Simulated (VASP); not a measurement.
Here is a VASP 6.6.1 calculation.

The input INCAR:

```
SYSTEM = Bi
PREC     = Accurate       ! precision mode
ENCUT    = 500            ! plane-wave cutoff, eV
EDIFF    = 1E-7           ! SCF threshold, eV
ISMEAR   = -1             ! smearing method
SIGMA    = 0.1            ! smearing width, eV
LREAL    = .FALSE.        ! projectors in reciprocal space
LASPH    = .TRUE.         ! aspherical terms in the spheres
NELM     = 120            ! most SCF steps
ALGO     = Normal         ! electronic algorithm
ISIF     = 3              ! what is computed and relaxed
LWAVE    = .FALSE.        ! write WAVECAR
LCHARG   = .FALSE.        ! write CHGCAR
GGA      = RE             ! functional
IBRION   = 2              ! ionic algorithm
NSW      = 80             ! ionic steps
EDIFFG   = -0.01          ! ionic threshold
GGA_COMPAT= .FALSE.      
NELMIN   = 4
```

Contents of KPOINTS:

```
Automatic mesh
0
G
  11 11 11
  0 0 0
```

The input POSCAR:

```
Bi
1.0
    0.0000000000      2.5158775227      2.5158775227
    2.5158775227      0.0000000000      2.5158775227
    2.5158775227      2.5158775227      0.0000000000
Bi
1
Direct
    0.0000000000      0.0000000000      0.0000000000
```

Potentials or basis: VASP PAW PBE potentials, release 64 (Bi_d).

The run is started by

```console
$ cat potpaw_PBE.64/Bi_d/POTCAR > POTCAR
$ mpirun -np 1 vasp_std > vasp.out
```

Estimate the relaxed cell.

a = 3.581 Å, b = 3.581 Å, c = 3.581 Å, α = 60.00°, β = 60.00°, γ = 60.00°.

Estimate the band gap on the k mesh.

zero (an odd number of electrons rules out a gap without spin polarisation).

Final structure:
```
Bi
1.0
     0.00000    2.53232    2.53232
     2.53232    0.00000    2.53232
     2.53232    2.53232    0.00000
Bi
1
Direct
  0.00000 0.00000 0.00000
```

Caveat: spin-orbit coupling is left out, which moves the levels of the heavy elements.

Cost: the revPBE cell relaxation behind this took 44 s (wall time) on one MPI rank of Intel Xeon 8481C. The host was shared with other jobs.
